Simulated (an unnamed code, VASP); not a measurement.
# CdSe in VASP and in the unnamed code

```
Cd Se
1.0
     0.00000    3.19049    2.87728
     3.19049    0.00000    2.87728
     3.19049    3.19049    0.00000
Cd Se
1 1
Direct
  0.00000 0.00000 0.00000
  0.25000 0.25000 0.25000
```

Change from the starting cell: epitaxial_xy strain +4.0%.

Alike in both runs: task single point; functional HSE06; k mesh 6 × 6 × 6; no spin polarisation.

|  | VASP | unnamed code |
| --- | --- | --- |
| version | VASP 6.6.1 | unnamed code |
| potentials or method | VASP PAW PBE potentials, release 64 (Cd, Se) | plane waves, PAW |
| plane-wave cutoff (eV) | 520 | 420 |
| occupations | gaussian, width 0.01 eV | fixed |
| valence electrons in the cell | 18 | 36 |

```csv
,VASP,unnamed code,unnamed code less VASP
gap on the k mesh at the Fermi level (eV),1.25,1.25,-0.003
pressure (GPa),-0.6,-0.7,-0.16
"traceless stress, the component that is largest in VASP (GPa)",1.11,1.12,+0.012
```

VASP's potentials hold 18 valence electrons a cell and the unnamed code's 36, so a difference there can come from the potentials and not from the codes. The unnamed code's warnings: stress exchange threshold loose, stress scf threshold loose.

Run times:

- unnamed code: 78 s of wall time on 4 threads of an Intel Xeon at 2.7 GHz, started by `dft run input.yaml --threads 4 --pin off --max-ram 4608MiB --backend cpu --events-out ev --progress --plain --runs-dir out`.

Each run was timed once on a host shared with other jobs, which can slow it. A run may also have computed things that aren't shown. The unnamed code was a development build. These times show the scale of the cost.
